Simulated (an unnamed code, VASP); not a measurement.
**Al2O3: VASP beside the unnamed code**

INCAR

```
PREC     = Accurate       # precision mode
ENCUT    = 600            # plane-wave cutoff, eV
EDIFF    = 1E-6           # SCF threshold, eV
ISMEAR   = 0              # smearing method
SIGMA    = 0.05           # smearing width, eV
LREAL    = F              # projectors in reciprocal space
LASPH    = T              # aspherical terms in the spheres
NELM     = 120            # most SCF steps
ALGO     = Normal         # electronic algorithm
ISIF     = 2              # what is computed and relaxed
LWAVE    = F              # write WAVECAR
LCHARG   = T              # write CHGCAR
GGA      = PS             # functional
LELF     = T              # ELF
LVHAR    = T            
NBANDS   = 20             # bands
GGA_COMPAT= F
```

The input KPOINTS:

```
Automatic mesh
0
Gamma
  9 9 9
```

The input POSCAR:

```
Al2O3
1.0
    1.5870500000      0.9162837447      5.3116333333
   -1.5870500000      0.9162837447      5.3116333333
    0.0000000000     -1.8325674895      5.3116333333
Al O
2 3
Direct
    0.8070662345      0.8070662345      0.8070662345
    0.3067220637      0.3067220637      0.3067220637
    0.9717869623      0.9717869623      0.9717869623
    0.4178883852      0.4178883852      0.4178883852
    0.1935353343      0.1935353343      0.1935353343
```

Input for the unnamed code:

```yaml
crystal:
  lattice:
    - [1.58705, 0.9162837447, 5.3116333333]
    - [-1.58705, 0.9162837447, 5.3116333333]
    - [0.0, -1.8325674895, 5.3116333333]
  atoms:
    - { symbol: Al, position: [0.8070662345, 0.8070662345, 0.8070662345] }
    - { symbol: Al, position: [0.3067220637, 0.3067220637, 0.3067220637] }
    - { symbol: O, position: [0.9717869623, 0.9717869623, 0.9717869623] }
    - { symbol: O, position: [0.4178883852, 0.4178883852, 0.4178883852] }
    - { symbol: O, position: [0.1935353343, 0.1935353343, 0.1935353343] }
basis:
  ecutwfc: 520.0
kpoints:
  mp_grid: { grid: [9, 9, 9] }
hamiltonian:
  xc: pbesol
  pseudopotentials: { kind: paw, paw: { folder: soft_1 } }
scf:
  occupations: { method: gaussian, width: 0.05 }
output:
  forces: true
  stress: true
  eigenvalues: true
```

Alike in both runs: task single point; functional PBEsol; k mesh 9 × 9 × 9; occupations gaussian, width 0.05 eV; no spin polarisation.

```csv
,VASP,unnamed code
version,VASP 6.6.1,unnamed code
potentials or method,"VASP PAW PBE potentials, release 64 (Al, O), cutoff 600 eV","scalar-relativistic, plane waves, PAW"
valence electrons in the cell,24,24
```

```tsv
	VASP	unnamed code	unnamed code less VASP
gap on the k mesh at the Fermi level (eV)	3.40	3.40	+0.001
least direct gap on the mesh (eV)	3.40	3.40	+0.001
pressure (GPa)	-3.7	-3.6	+0.06
traceless stress, the component that is largest in VASP (GPa)	27.95	27.66	-0.299
rms of the force components (eV/Å)	0.514	0.503	-0.0108
```

VASP's potentials were made for PBE, not for PBEsol, and the unnamed code warns of the same on its side. Atom by atom the forces differ by 0.012 eV/Å (rms over components).

Time and hardware:

- unnamed code: 3.9 s of wall time on 1 thread of an Intel Xeon 6975P-C (Granite Rapids), started by `dft run input.yaml --threads 1 --pin off --max-ram 2048MiB --backend cpu --events-out ev --progress --plain --runs-dir out`.

Each run was timed once on a shared host, so it is rough. A run may also have computed things that aren't shown. The unnamed code was a development build. These times show the scale of the cost.
